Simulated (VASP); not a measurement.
Input of a VASP 6.6.1 run:

The input INCAR:

```
PREC = Accurate
ENCUT = 520
EDIFF = 1E-6
ISMEAR = 0
SIGMA = 0.05
LREAL = F
LASPH = T
NELM = 120
ALGO = Normal
ISIF = 2
LWAVE = F
LCHARG = F
LDIPOL = T
IDIPOL = 3
DIPOL = 0.5 0.5 0.380
GGA = PE
IVDW = 12
NBANDS = 26
GGA_COMPAT = F
NELMDL = -8
```

KPOINTS

```
regular mesh
0
Gamma
  9 9 1
```

File POSCAR:

```
GaN
1.0
    3.2065727982      0.0000000000      0.0000000000
   -1.6032863991      2.7769735023      0.0000000000
    0.0000000000      0.0000000000     17.5000000000
Ga N
2 2
Direct
    0.3333333333      0.6666666667      0.2571428571
    0.3333333333      0.6666666667      0.5028571429
    0.6666666667      0.3333333333      0.2571428571
    0.0000000000      1.0000000000      0.5028571429
```

Potentials or basis: VASP PAW PBE potentials, release 64 (Ga_d, N).

Command:

```console
$ cat potpaw_PBE.64/Ga_d/POTCAR potpaw_PBE.64/N/POTCAR > POTCAR
$ mpirun -np 1 vasp_std > vasp.out
```

(1) Predict the dispersion energy per atom.

(2) Predict the band gap on the k mesh.

Answers

(1) -0.114 eV.

(2) 1.90 eV (least direct gap 2.19 eV).

Run time: the PBE+D3(BJ) single point behind this (4 atoms in its input) needed 58 s of wall time on one MPI rank of Intel Xeon (Emerald Rapids). The host was shared, so the time is rough.
